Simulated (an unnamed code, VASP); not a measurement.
CdTe: VASP beside the unnamed code

```
Cd Te
1.0
     0.00000    3.21788    3.21788
     3.21788    0.00000    3.21788
     3.21788    3.21788    0.00000
Cd Te
1 1
Direct
  0.98915 0.01085 0.98915
  0.75956 0.74044 0.75956
```

Change from the starting cell: mode 6 frozen in at -0.070 Å, equal normal strain along x, y and z -0.0083.

Alike in both runs: task single point; functional PBEsol; k mesh 8 × 8 × 8; occupations gaussian, width 0.05 eV; no spin polarisation.

```csv
,VASP,unnamed code
version,VASP 6.6.1,unnamed code
potentials or method,"VASP PAW PBE potentials, release 64 (Cd, Te), cutoff 500 eV","scalar-relativistic, plane waves, PAW"
valence electrons in the cell,18,36
```

|  | VASP | unnamed code | unnamed code less VASP |
| --- | --- | --- | --- |
| gap on the k mesh at the Fermi level (eV) | 0.66 | 0.65 | -0.003 |
| least direct gap on the mesh (eV) | 0.66 | 0.65 | -0.003 |
| pressure (GPa) | 1.6 | 1.4 | -0.18 |
| traceless stress, the component that is largest in VASP (GPa) | 2.15 | 2.10 | -0.053 |
| rms of the force components (eV/Å) | 0.367 | 0.360 | -0.0075 |

VASP's potentials were made for PBE, not for PBEsol, and the unnamed code warns of the same on its side. Atom by atom the forces differ by 0.007 eV/Å (rms over components). VASP's potentials hold 18 valence electrons a cell and the unnamed code's 36, so a difference there can come from the potentials and not from the codes.

Spin-orbit coupling is off throughout.

Time and hardware:

- unnamed code: 3.9 s of wall time on 1 thread of an AMD EPYC 9R45 (Zen 5), started by `dft run input.yaml --threads 1 --pin off --max-ram 2048MiB --backend cpu --events-out ev --progress --plain --runs-dir out`.

Each time is that of a single run on a host shared with other jobs, which can slow it. A run may also have computed things that aren't shown. The unnamed code was a development build. These times show the scale of the cost.
